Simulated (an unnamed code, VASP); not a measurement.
**One calculation of Si4O, two programs**

The input INCAR:

```
ALGO     = Normal         # electronic algorithm
DIPOL    = 0.5 0.5 0.331
EDIFF    = 1E-6           # SCF threshold, eV
ENCUT    = 520            # plane-wave cutoff, eV
GGA      = PE             # functional
GGA_COMPAT= F            
IDIPOL   = 3            
ISIF     = 2              # what is computed and relaxed
ISMEAR   = 0              # smearing method
ISPIN    = 2              # spin polarisation
IVDW     = 12             # dispersion correction
LASPH    = T              # aspherical terms in the spheres
LCHARG   = F              # write CHGCAR
LDIPOL   = T            
LORBIT   = 11             # projections on sites
LREAL    = F              # projectors in reciprocal space
LWAVE    = F              # write WAVECAR
MAGMOM   = 0 0 0 0 2      # initial moments
NBANDS   = 23             # bands
NELM     = 200            # most SCF steps
NELMDL   = -8           
PREC     = Accurate       # precision mode
SIGMA    = 0.05           # smearing width, eV
```

Contents of KPOINTS:

```
k-points
0
Gamma
  7 7 1
```

The input POSCAR:

```
Si4O
1.0
    3.8333442603      0.0000000000      0.0000000000
    0.0000000000      3.8333442603      0.0000000000
    0.0000000000      0.0000000000     21.2034818054
Si O
4 1
Direct
    0.0000000000      0.5000000000      0.1886482624
    0.0000000000      0.0000000000      0.2525666261
    0.5000000000      0.0000000000      0.3191936744
    0.5000000000      0.5000000000      0.3821769405
    0.7500000000      0.5000000000      0.5142307242
```

Input for the unnamed code:

```yaml
crystal:
  lattice:
    - [3.8333442603, 0.0, 0.0]
    - [0.0, 3.8333442603, 0.0]
    - [0.0, 0.0, 21.2034818054]
  atoms:
    - { symbol: Si, position: [0.0, 0.5, 0.1886482624] }
    - { symbol: Si, position: [0.0, 0.0, 0.2525666261] }
    - { symbol: Si, position: [0.5, 0.0, 0.3191936744] }
    - { symbol: Si, position: [0.5, 0.5, 0.3821769405] }
    - { symbol: O, position: [0.75, 0.5, 0.5142307242], spin: 2.0 }
basis:
  ecutwfc: 420
kpoints:
  mp_grid: { grid: [7, 7, 1] }
hamiltonian:
  xc: pbe
  pseudopotentials: { kind: paw, paw: { folder: soft_1 } }
  dispersion: d3bj
scf:
  occupations: { method: gaussian, width: 0.05 }
output:
  forces: true
  eigenvalues: true
  populations: true
magnetization:
  spin_polarized: true
efield:
  axis: 3
  dipole_correction: true
  ramp_width: 0.04
```

Alike in both runs: task single point; functional PBE; dispersion D3(BJ); k mesh 7 × 7 × 1; occupations gaussian, width 0.05 eV; collinear spin.

|  | VASP | unnamed code |
| --- | --- | --- |
| version | VASP 6.6.1 | unnamed code |
| potentials or method | VASP PAW PBE potentials, release 64 (Si, O) | scalar-relativistic, plane waves, PAW |
| plane-wave cutoff (eV) | 520 | 420 |
| valence electrons in the cell | 22 | 22 |

The unnamed code gave:

* gap on the k mesh at the Fermi level (eV): none
* rms of the force components (eV/Å): 0.382
* net moment per atom (μB): 0.36
* size of the moment on the site where the two differ most (μB): 1.70

**Question.** Which values does VASP return?

**Answer.** gap on the k mesh at the Fermi level (eV): none; rms of the force components (eV/Å): 0.374; net moment per atom (μB): 0.35; size of the moment on the site where the two differ most (μB): 1.39.

Site moments also hang on the region over which each program counts them. Atom by atom the forces differ by 0.022 eV/Å (rms over components). A gap of «none» marks a metal or a gap that the smearing closes.

Run times:

|  | unnamed code | VASP |
| --- | --- | --- |
| wall time | 94 s | not given |
| run on | 1 thread | 1 core |
| processor | Arm Neoverse N1 | virtual AMD Turin |
| launch command | `dft run input.yaml --threads 1 --pin off --max-ram 3072MiB --backend cpu --events-out ev --progress --plain --runs-dir out` | `mpirun -np 1 vasp_std > vasp.out` |

Each time is that of a single run on a shared host, so it is rough. A time includes anything else that the run computed. The unnamed code was a development build.
